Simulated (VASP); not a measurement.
# NaH (P6_3/mmc) in VASP: notebook

Aim: see how the results for NaH move with the level of theory and the settings. Levels: PBE, r2SCAN. Tasks: G0W0 quasiparticle levels.

All numbers are computed with VASP 6.6.1; they aren't measurements. Logs are shortened: lines on timing, memory, paths and dates and some standing lists are left out, and cuts for length are marked.

## 1. The cell of the first run

Symmetry: P6_3/mmc, No. 194, hexagonal system. The conventional cell has a = 3.319 Å, b = 3.319 Å, c = 5.831 Å, α = 90.00°, β = 90.00°, γ = 120.00°. Na (site symmetry -3m) has 6 H at 2.41 Å and 2 Na at 2.92 Å within 3.2 Å. Within 3.2 Å of H (site symmetry -6m2) lie 6 Na at 2.41 Å.

## 2. G0W0 quasiparticle levels, PBE

File POSCAR:

```
NaH
1.0
    3.3191587685      0.0000000000      0.0000000000
   -1.6595793843      2.8744758127      0.0000000000
    0.0000000000      0.0000000000      5.8309537772
Na H
2 2
Direct
    0.0000000000      0.0000000000      0.0000000000
    0.0000000000      0.0000000000      0.5000000000
    0.3333333333      0.6666666667      0.2500000000
    0.6666666667      0.3333333333      0.7500000000
```

File INCAR.step1:

```
SYSTEM = NaH
ALGO = Normal
EDIFF = 1E-8
ENCUT = 500
GGA = PE
ISMEAR = 0
LASPH = .TRUE.
LCHARG = .FALSE.
LREAL = .FALSE.
LWAVE = .TRUE.
NELM = 80
PREC = Accurate
SIGMA = 0.01
```

File INCAR.step2:

```
SYSTEM = NaH
ALGO = Exact
EDIFF = 1E-8
ENCUT = 500
GGA = PE
ISMEAR = 0
ISTART = 1
LASPH = .TRUE.
LCHARG = .FALSE.
LOPTICS = .TRUE.
LREAL = .FALSE.
LWAVE = .TRUE.
NBANDS = 242
NELM = 1
PREC = Accurate
SIGMA = 0.01
```

File INCAR.step3:

```
SYSTEM = NaH
ALGO = EVGW0
EDIFF = 1E-8
ENCUT = 500
ENCUTGW = 150.0
GGA = PE
ISMEAR = 0
ISTART = 1
LASPH = .TRUE.
LCHARG = .FALSE.
LREAL = .FALSE.
LWAVE = .FALSE.
NBANDS = 242
NBANDSGW = 18
NELMGW = 1
NOMEGA = 48
PREC = Accurate
PRECFOCK = Fast
SIGMA = 0.01
```

File KPOINTS:

```
k-points
0
G
  6 6 2
  0 0 0
```

Potentials or basis: VASP PAW PBE potentials, release 64 (Na_sv_GW, H_GW).

The run is started by

```bash
> cat potpaw_PBE.64/Na_sv_GW/POTCAR potpaw_PBE.64/H_GW/POTCAR > POTCAR
> cp INCAR.step1 INCAR
> mpirun -np 1 vasp_std > vasp.out
> cp INCAR.step2 INCAR
> mpirun -np 1 vasp_std > vasp.out
> cp INCAR.step3 INCAR
> mpirun -np 1 vasp_std > vasp.out
```

OUTCAR:

```text
SYSTEM = NaH
   EDIFF = 1E-8
   ENCUT = 500
   ENCUTGW = 150.0
   GGA = PE
   ISMEAR = 0
   ISTART = 1
   LASPH = .TRUE.
   LREAL = .FALSE.
   NELMGW = 1
   PREC = Accurate
   PRECFOCK = Fast

 ion  position               nearest neighbor table
   1  0.000  0.000  0.000-
   2  0.000  0.000  0.500-
   3  0.333  0.667  0.250-
   4  0.667  0.333  0.750-

  LATTYP: Found a hexagonal cell.
 ALAT       =     3.3191587685
 C/A-ratio  =     1.7567565109

  Lattice vectors:

 A1 = (   3.3191587685,   0.0000000000,   0.0000000000)
 A2 = (  -1.6595793843,   2.8744758127,   0.0000000000)
 A3 = (   0.0000000000,   0.0000000000,   5.8309537772)

Analysis of symmetry for initial positions (statically):
=====================================================================
 Subroutine PRICEL returns:
 Original cell was already a primitive cell.

 Routine SETGRP: Setting up the symmetry group for a
 hexagonal supercell.

 Subroutine GETGRP returns: Found 24 space group operations
 (whereof 12 operations were pure point group operations)
 out of a pool of 24 trial point group operations.

The static configuration has the point symmetry D_3d.
 The point group associated with its full space group is D_6h.

Analysis of symmetry for dynamics (positions and initial velocities):
=====================================================================
 Subroutine PRICEL returns:
 Original cell was already a primitive cell.

 Routine SETGRP: Setting up the symmetry group for a
 hexagonal supercell.

 Subroutine GETGRP returns: Found 24 space group operations
 (whereof 12 operations were pure point group operations)
 out of a pool of 24 trial point group operations.

The dynamic configuration has the point symmetry D_3d.
 The point group associated with its full space group is D_6h.

 Subroutine INISYM returns: Found 24 space group operations
 (whereof 12 operations are pure point group operations),
 and found     1 'primitive' translations

----------------------------------------------------------------------------------------

                                     Primitive cell

  volume of cell :      55.6322

  direct lattice vectors                    reciprocal lattice vectors
     3.319158768  0.000000000  0.000000000     0.301281159  0.173944758  0.000000000
    -1.659579384  2.874475813  0.000000000     0.000000000  0.347889516  0.000000000
     0.000000000  0.000000000  5.830953777     0.000000000  0.000000000  0.171498530

  length of vectors
     3.319158768  3.319158769  5.830953777     0.347889516  0.347889516  0.171498530

  position of ions in fractional coordinates (direct lattice)
     0.000000000  0.000000000  0.000000000
     0.000000000  0.000000000  0.500000000
     0.333333333  0.666666667  0.250000000
     0.666666667  0.333333333  0.750000000

  ion indices of the primitive-cell ions
   primitive index   ion index
                 1           1
                 2           2
                 3           3
                 4           4

----------------------------------------------------------------------------------------

 KPOINTS: k-points

Automatic generation of k-mesh.
 Grid dimensions read from file:
 generate k-points for:    6    6    2

 Generating k-lattice:

  Cartesian coordinates                     Fractional coordinates (reciprocal lattice)
     0.050213526  0.028990793  0.000000000     0.166666667  0.000000000  0.000000000
     0.000000000  0.057981586  0.000000000     0.000000000  0.166666667  0.000000000
     0.000000000  0.000000000  0.085749265     0.000000000  0.000000000  0.500000000

  Length of vectors
     0.057981586  0.057981586  0.085749265

  Shift w.r.t. Gamma in fractional coordinates (k-lattice)
     0.000000000  0.000000000  0.000000000

 Subroutine IBZKPT returns following result:
 ===========================================

 Found     14 irreducible k-points:

 Following reciprocal coordinates:
            Coordinates               Weight
  0.000000  0.000000  0.000000      1.000000
  0.166667  0.000000  0.000000      6.000000
  0.333333  0.000000  0.000000      6.000000
  0.500000  0.000000  0.000000      3.000000
  0.166667  0.166667  0.000000      6.000000
  0.333333  0.166667  0.000000     12.000000
  0.333333  0.333333  0.000000      2.000000
  0.000000  0.000000  0.500000      1.000000
  0.166667  0.000000  0.500000      6.000000
  0.333333  0.000000  0.500000      6.000000
  0.500000  0.000000  0.500000      3.000000
  0.166667  0.166667  0.500000      6.000000
  0.333333  0.166667  0.500000     12.000000
  0.333333  0.333333  0.500000      2.000000
   k-points           NKPTS =     14   k-points in BZ     NKDIM =     72   number of bands    NBANDS=    242
   number of dos      NEDOS =    301   number of ions     NIONS =      4
   total plane-waves  NPLWV =  27648
   dimension x,y,z NGX =    24 NGY =   24 NGZ =   48
   dimension x,y,z NGXF=    48 NGYF=   48 NGZF=   96
   ions per type =               2   2
   NGX,Y,Z   is equivalent  to a cutoff of  12.02, 12.02, 13.69 a.u.
   NGXF,Y,Z  is equivalent  to a cutoff of  24.04, 24.04, 27.37 a.u.
 SYSTEM =  NaH
   PREC   = accura    normal or accurate (medium, high low for compatibility)
   ISTART =      1    job   : 0-new  1-cont  2-samecut
   ICHARG =      0    charge: 1-file 2-atom 10-const
   ISPIN  =      1    spin polarized calculation?
   LNONCOLLINEAR =      F non collinear calculations
   LSORBIT =      F    spin-orbit coupling
   LASPH  =      T    aspherical Exc in radial PAW
   ENCUT  =  500.0 eV  36.75 Ry    6.06 a.u.   6.05  6.05 10.63*2*pi/ulx,y,z
   NELM   =     60;   NELMIN=  2; NELMDL=  0     # of ELM steps
   EDIFF  = 0.1E-07   stopping-criterion for ELM
   LREAL  =      F    real-space projection
   EDIFFG = 0.1E-06   stopping-criterion for IOM
   NSW    =      0    number of steps for IOM
   IBRION =     -1    ionic relax: 0-MD 1-quasi-New 2-CG
   NFREE  =      0    steps in history (QN), initial steepest desc. (CG)
   ISIF   =      0    stress and relaxation
   ISYM   =      3    0-nonsym 1-usesym 2-fastsym
   POTIM  = 0.5000    time-step for ionic-motion
   TEBEG  =    0.0;   TEEND  =   0.0 temperature during run
   PSTRESS=    0.0 pullay stress
   NELECT =      20.0000    total number of electrons
   NUPDOWN=      -1.0000    fix difference up-down
   EMIN   =  10.00;   EMAX   =-10.00  energy-range for DOS
   EFERMI =   0.00;   METHOD = LEGACY
   ISMEAR =     0;   SIGMA  =   0.01  broadening in eV -4-tet -1-fermi 0-gaus
   EFERMI_NEDOS =   21; number of points for ismear=-14 and -15
   IALGO  =     38    algorithm
   IMIX   =      4    mixing-type and parameters
     AMIX     =   0.40;   BMIX     =  1.00
     AMIX_MAG =   1.60;   BMIX_MAG =  1.00
  volume/ion in A,a.u.               =      13.91        93.86
  Fermi-wavevector in a.u.,A,eV,Ry     =   1.164062  2.199758 18.436439  1.355040
  Thomas-Fermi vector in A             =   2.300604
   LORBIT       =      0    0 simple, 1 ext, 2 COOP (PROOUT), +10 PAW based schemes
   GGA     = PE    functional components
   LHFCALC =     T    Hartree Fock is set to
   PRECFOCK=fast      Normal, Fast or Accurate (Low or Medium for compatibility)
   ENCUT4O =  -1.0   cutoff for four orbital integrals eV
   NKREDX  =     1    reduce k-point grid by
   NKREDY  =     1    reduce k-point grid by
   NKREDZ  =     1    reduce k-point grid by
   AEXX    =    1.0000 exact exchange contribution
   HFSCREEN=    0.0000 screening length (either q_TF or 0.3 A-1)
   HFSCREENC=   0.0000 screening length for correlation (either q_TF or 0.3 A-1)
   ENCUTFOCK=  -1.0 apply spherical cutoff to Coloumb kernel
   IVDW    =     0    specifies the selected vdW correction
   LEPSILON=     F    determine dielectric tensor
   LRPA    =     F    only Hartree local field effects (RPA)
   LRPAFORCE           =     F    calculate RPA forces
   ENCUTGW             = 150.0    cutoff for response function in eV
   ENCUTGWSOFT         = 120.0    soft cutoff for Coulomb kernel in GW response function in eV
   ENCUTLF             =  -1.0    cutoff for local field effects
   NELMGW              =     1    number of iterations in solving QP/BSE equation
   NELMHF              =     1    number of iterations in the inner HF iteration
   NKREDLFX            =     1    NKREDLFY  =   1   NKREDLFZ  =   1
 non-spin polarized calculation
 Gauss-broadening in eV      SIGMA  =   0.01
  energy-cutoff  :      500.00
  volume of cell :       55.63
 maximum number of plane-waves:      1430
  NGX = 14; NGY = 14; NGZ = 24
   NGX = 13   NGY = 13   NGZ = 21
 maximum number of plane-waves:       245
 NGX is ok and might be reduce to    14

 QP shifts <psi_nk| G(iteration)W_0 |psi_nk>: iteration 1
 for sc-GW calculations column KS-energies equals QP-energies in previous step
 and V_xc(KS)=  KS-energies - (<T + V_ion + V_H > + <T+V_H+V_ion>^1  + <V_x>^1)

 k-point   1 :       0.0000    0.0000    0.0000
  band No.  KS-energies  QP-energies   sigma(KS)   V_xc(KS)     V^pw_x(r,r')   Z            occupation Imag(sigma)

      1     -51.4643     -59.6969     -40.7008     -29.2566     -49.1213       0.7194       2.0000       0.6499
      2     -51.4486     -59.8204     -40.7277     -29.2818     -49.1488       0.7314       2.0000       0.6486
      3     -23.5211     -28.5094     -34.8023     -28.0360     -41.0477       0.7372       2.0000       0.4026
      4     -23.3633     -28.5001     -35.1512     -28.3728     -41.4166       0.7578       2.0000       0.3870
      5     -23.3633     -28.5001     -35.1512     -28.3728     -41.4166       0.7578       2.0000       0.3870
      6     -23.3448     -28.5035     -35.1884     -28.4150     -41.4577       0.7616       2.0000       0.3860
[... 10 lines left out ...]
     17      13.9835      15.2715      -6.8772      -8.4279      -2.7942       0.8306       0.0000      -0.9198
     18      15.1152      16.3584      -7.3341      -8.8745      -3.0231       0.8071       0.0000      -0.8707

 k-point   2 :       0.1667    0.0000    0.0000
  band No.  KS-energies  QP-energies   sigma(KS)   V_xc(KS)     V^pw_x(r,r')   Z            occupation Imag(sigma)

      1     -51.4627     -59.7379     -40.7039     -29.2597     -49.1248       0.7231       2.0000       0.6497
      2     -51.4469     -59.8629     -40.7307     -29.2849     -49.1520       0.7353       2.0000       0.6484
      3     -23.5154     -28.5274     -34.8168     -28.0543     -41.0653       0.7412       2.0000       0.4010
      4     -23.3882     -28.4611     -35.0850     -28.3079     -41.3441       0.7485       2.0000       0.3898
      5     -23.3688     -28.4975     -35.1358     -28.3599     -41.4005       0.7569       2.0000       0.3873
      6     -23.3655     -28.4746     -35.1349     -28.3632     -41.4005       0.7545       2.0000       0.3873
[... 10 lines left out ...]
     17      13.4671      14.3685      -6.4681      -7.5805      -2.1422       0.8103       0.0000      -0.9491
     18      14.4617      15.5862      -6.2468      -7.5988      -2.0753       0.8318       0.0000      -0.9430

 k-point   3 :       0.3333    0.0000    0.0000
  band No.  KS-energies  QP-energies   sigma(KS)   V_xc(KS)     V^pw_x(r,r')   Z            occupation Imag(sigma)
[... 221 lines left out ...]
      1     -51.4501     -59.8591     -40.7261     -29.2815     -49.1482       0.7348       2.0000       0.6488
      2     -51.4501     -59.8591     -40.7261     -29.2815     -49.1482       0.7348       2.0000       0.6488
      3     -23.4324     -28.4659     -34.9646     -28.1953     -41.2163       0.7436       2.0000       0.3936
      4     -23.4324     -28.4659     -34.9646     -28.1953     -41.2163       0.7436       2.0000       0.3936
      5     -23.4071     -28.5027     -35.0481     -28.2934     -41.3153       0.7544       2.0000       0.3907
      6     -23.4071     -28.5027     -35.0481     -28.2934     -41.3153       0.7544       2.0000       0.3907
[... 10 lines left out ...]
     17      12.2424      13.2013      -6.4678      -7.6558      -2.3431       0.8071       0.0000      -0.7982
     18      12.2424      13.2013      -6.4678      -7.6558      -2.3431       0.8071       0.0000      -0.7982

 k-point  14 :       0.3333    0.3333    0.5000
  band No.  KS-energies  QP-energies   sigma(KS)   V_xc(KS)     V^pw_x(r,r')   Z            occupation Imag(sigma)

      1     -51.4493     -59.8910     -40.7275     -29.2830     -49.1498       0.7376       2.0000       0.6488
      2     -51.4493     -59.8910     -40.7275     -29.2830     -49.1498       0.7376       2.0000       0.6488
      3     -23.4162     -28.4695     -35.0054     -28.2387     -41.2612       0.7468       2.0000       0.3915
      4     -23.4162     -28.4695     -35.0054     -28.2387     -41.2612       0.7468       2.0000       0.3915
      5     -23.4162     -28.4695     -35.0054     -28.2387     -41.2612       0.7468       2.0000       0.3915
      6     -23.4162     -28.4695     -35.0054     -28.2387     -41.2612       0.7468       2.0000       0.3915
[... 10 lines left out ...]
     17      11.3947      12.3640      -6.2043      -7.4126      -2.2919       0.8022       0.0000      -0.6428
     18      11.3947      12.3640      -6.2043      -7.4126      -2.2919       0.8022       0.0000      -0.6428
```

It took 11 min on 1 thread of Intel Xeon Platinum 8559C (Emerald Rapids), shared host; peak memory 0.84 GiB.

Results:

```yaml
Band_gap_on_the_k_mesh_mean-field_level: 3.45 eV, indirect (least direct gap 4.57 eV)
Quasiparticle_gap: 5.87 eV
Least_direct_quasiparticle_gap: 6.98 eV
```

Caveat: the k points lie up to 0.54 Å⁻¹ apart; bands, screening cutoff and mesh are small and nothing is extrapolated, so the quasiparticle values aren't converged.

[end of part 1 of 2]
